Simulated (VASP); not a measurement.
Wanted: the native input for a VASP 6.6.1 run.

- Task: single point
- Functional: PBE
- Potentials or basis: VASP PAW PBE potentials, release 64 (Zr_sv, Sc_sv, O)
- Cutoff: 600 eV
- k mesh: 8 × 8 × 8
- Occupations: gaussian, width 0.1 eV
- Spin: no spin polarisation
- Dipole correction: no
- Further INCAR settings: ALGO = Normal; EDIFF = 1e-06; NBANDS = 42

The structure of Zr4ScO lies in POSCAR:

```
Zr4ScO
1.0
    0.0000000000      4.4918457383      4.4918457383
    4.4918457383      0.0000000000      4.4918457383
    4.4918457383      4.4918457383      0.0000000000
Zr Sc O
4 1 1
Direct
    0.3839542084      0.8481373747      0.3839542084
    0.3839542084      0.3839542084      0.3839542084
    0.8481373747      0.3839542084      0.3839542084
    0.3839542084      0.3839542084      0.8481373747
    0.7500000000      0.7500000000      0.7500000000
    0.2500000000      0.2500000000      0.2500000000
```

The cell was generated, and may not be a known phase.

These files were run (other wordings do the same):

INCAR

```
  PREC = Accurate
  ENCUT = 600
  EDIFF = 1E-6
  ISMEAR = 0
  SIGMA = 0.1
  LREAL = False
  LASPH = True
  NELM = 120
  ALGO = Normal
  ISIF = 2
  LWAVE = False
  LCHARG = False
  GGA = PE
  NBANDS = 42
  GGA_COMPAT = False
```

KPOINTS

```
Automatic mesh
0
Gamma
  8 8 8
```

Potentials or basis: VASP PAW PBE potentials, release 64 (Zr_sv, Sc_sv, O).

Launch:

```bash
$ cat potpaw_PBE.64/Zr_sv/POTCAR potpaw_PBE.64/Sc_sv/POTCAR potpaw_PBE.64/O/POTCAR > POTCAR
$ mpirun -np 1 vasp_std > vasp.out
```

It gave:

| Item | Value |
| --- | --- |
| Pressure | 0.0 GPa |
| Largest force | 0.028 eV/Å |
| Band gap on the k mesh | zero (an odd number of electrons rules out a gap without spin polarisation) |

It took 11 min on 1 thread of Intel(R) Xeon(R) Platinum 8259CL CPU @ 2.50GHz (Skylake/Cascade Lake), on a shared host, peak memory 0.54 GiB.
